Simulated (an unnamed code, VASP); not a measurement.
Two plane-wave programs on InO

Contents of INCAR:

```
SYSTEM = InO
  PREC = Accurate
  ENCUT = 520
  EDIFF = 1E-7
  ISMEAR = 0
  SIGMA = 0.1
  LREAL = .FALSE.
  LASPH = .TRUE.
  NELM = 150
  ALGO = Normal
  ISIF = 2
  LWAVE = .FALSE.
  LCHARG = .FALSE.
  ISPIN = 2
  MAGMOM = 0 1
  LORBIT = 11
  GGA = PE
  NBANDS = 20
```

Contents of KPOINTS:

```
regular mesh
0
G
  4 8 8
  0 0 0
```

The input POSCAR:

```
InO
1.0
    4.9403952200      0.0000000000      0.0000000000
    0.0000000000      1.3567531600      2.6838289600
    0.0000000000     -1.3567531600      2.6838289600
In O
1 1
Direct
    0.5000000000      0.6867464900      0.6867464900
    0.0000000000      0.6281249800      0.6281249800
```

Input for the unnamed code:

```yaml
crystal:
  lattice:
    - [4.94039522, 0.0, 0.0]
    - [0.0, 1.35675316, 2.68382896]
    - [0.0, -1.35675316, 2.68382896]
  atoms:
    - { symbol: In, position: [0.5, 0.68674649, 0.68674649] }
    - { symbol: O, position: [0.0, 0.62812498, 0.62812498], spin: 1.0 }
basis:
  ecutwfc: 420
kpoints:
  mp_grid: { grid: [4, 8, 8] }
hamiltonian:
  xc: pbe
scf:
  occupations: { method: gaussian, width: 0.1 }
  lower_state_search: "off"
output:
  forces: true
  stress: true
  eigenvalues: true
  populations: true
magnetization:
  spin_polarized: true
```

Alike in both runs: task single point; functional PBE; k mesh 4 × 8 × 8; occupations gaussian, width 0.1 eV; collinear spin.

```csv
,VASP,unnamed code
version,VASP 6.6.1,unnamed code
potentials or method,"VASP PAW PBE potentials, release 64 (In_d, O), cutoff 520 eV","scalar-relativistic, plane waves, PAW"
valence electrons in the cell,19,19
```

```tsv
	VASP	unnamed code	unnamed code less VASP
gap on the k mesh at the Fermi level (eV)	none	none	-
pressure (GPa)	-1.3	-1.2	+0.05
traceless stress, the component that is largest in VASP (GPa)	-21.26	-21.41	-0.142
rms of the force components (eV/Å)	0.081	0.081	+0.0008
net moment per atom (μB)	0.52	0.52	-0.001
size of the moment on the site where the two differ most (μB)	0.88	1.02	+0.145
```

Site moments also hang on the region over which each program counts them. Atom by atom the forces differ by 0.001 eV/Å (rms over components). A gap of «none» marks a metal or a gap that the smearing closes.

Cost of the runs:

|  | unnamed code | VASP |
| --- | --- | --- |
| wall time | 15 s | not given |
| run on | 1 thread | 1 core |
| processor | Arm Neoverse V1 | Intel Xeon 8259CL |
| launch command | `dft run input.yaml --threads 1 --pin off --max-ram 2560MiB --backend cpu --events-out ev --progress --plain --runs-dir out` | `mpirun -np 1 vasp_std > vasp.out` |

Each run was timed once on a host shared with other jobs, which can slow it. A run may also have computed things that aren't shown. The unnamed code was a development build. These times show the scale of the cost.
